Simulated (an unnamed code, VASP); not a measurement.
# LaO4 in VASP and in the unnamed code

```xyz
5
Lattice="4.0763 0.0000 0.0000 0.0000 4.0763 0.0000 0.0000 0.0000 6.6507" Properties=species:S:1:pos:R:3 pbc="T T T"
La    2.0382    2.0382    0.0000
O     2.0382    2.0382    2.7160
O     2.0382    2.0382    3.9347
O     0.0000    2.0382    5.6567
O     2.0382    0.0000    0.9940
```

Alike in both runs: functional PBE; k mesh 10 × 10 × 6; occupations gaussian, width 0.1 eV; no spin polarisation.

The unnamed code relaxed the structure, and its values are those at the end. VASP's run is a single point on that final structure, the one shown.

|  | VASP | unnamed code |
| --- | --- | --- |
| version | VASP 6.6.1 | unnamed code |
| potentials or method | VASP PAW PBE potentials, release 64 (La, O) | scalar-relativistic, plane waves, PAW |
| plane-wave cutoff (eV) | 520 | 420 |
| valence electrons in the cell | 35 | 35 |

|  | VASP | unnamed code | unnamed code less VASP |
| --- | --- | --- | --- |
| gap on the k mesh at the Fermi level (eV) | none | none | - |
| pressure (GPa) | 0.5 | 0.0 | -0.45 |
| rms of the force components (eV/Å) | 0.421 | 0.003 | -0.4180 |

A gap of «none» marks a metal or a gap that the smearing closes.

Spin-orbit coupling is off throughout. Noted on VASP's run: the standard files for N, O and F lose accuracy on very short bonds.

Cost of the runs:

- unnamed code: 82 s of wall time on 1 thread of an AMD EPYC 7R43 (Zen 3), started by `dft run input.yaml --threads 1 --pin off --max-ram 2560MiB --backend cpu --events-out ev --progress --plain --runs-dir out`.

Each run was timed once on a shared host, so it is rough. The unnamed code's time covers its whole relaxation, of 4 steps. The unnamed code was a development build.
